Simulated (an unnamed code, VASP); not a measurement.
## One calculation of Ru, two programs

```
Ru
1.0
     2.78330    0.00000    0.00000
    -1.39165    2.41041    0.00000
     0.00000    0.00000    4.46850
Ru
2
Direct
  0.33333 0.66667 0.25000
  0.66667 0.33333 0.75000
```

Alike in both runs: task single point; functional PBE; k mesh 18 × 18 × 10; occupations gaussian, width 0.15 eV; no spin polarisation.

|  | VASP | unnamed code |
| --- | --- | --- |
| version | VASP 6.6.1 | unnamed code |
| potentials or method | VASP PAW PBE potentials, release 64 (Ru_pv) | scalar-relativistic, plane waves, PAW |
| plane-wave cutoff (eV) | 520 | 420 |
| valence electrons in the cell | 28 | 32 |

|  | VASP | unnamed code | unnamed code less VASP |
| --- | --- | --- | --- |
| gap on the k mesh at the Fermi level (eV) | none | none | - |
| pressure (GPa) | -21.7 | -21.7 | +0.05 |
| traceless stress, the component that is largest in VASP (GPa) | -4.45 | -4.46 | -0.010 |

A gap of «none» marks a metal or a gap that the smearing closes. VASP's potentials hold 28 valence electrons a cell and the unnamed code's 32, so a difference there can come from the potentials and not from the codes.

Cost of the runs:

|  | VASP | unnamed code |
| --- | --- | --- |
| wall time | not given | 12 s |
| run on | 1 core | 1 thread |
| processor | Intel Xeon Platinum 8488C (Sapphire Rapids) | Arm Neoverse N1 |
| launch command | `mpirun -np 1 vasp_std > vasp.out` | `dft run input.yaml --threads 1 --pin off --max-ram 2048MiB --backend cpu --events-out ev --progress --plain --runs-dir out` |

Each run was timed once on a host shared with other jobs, which can slow it. A time includes anything else that the run computed. The unnamed code was a development build.
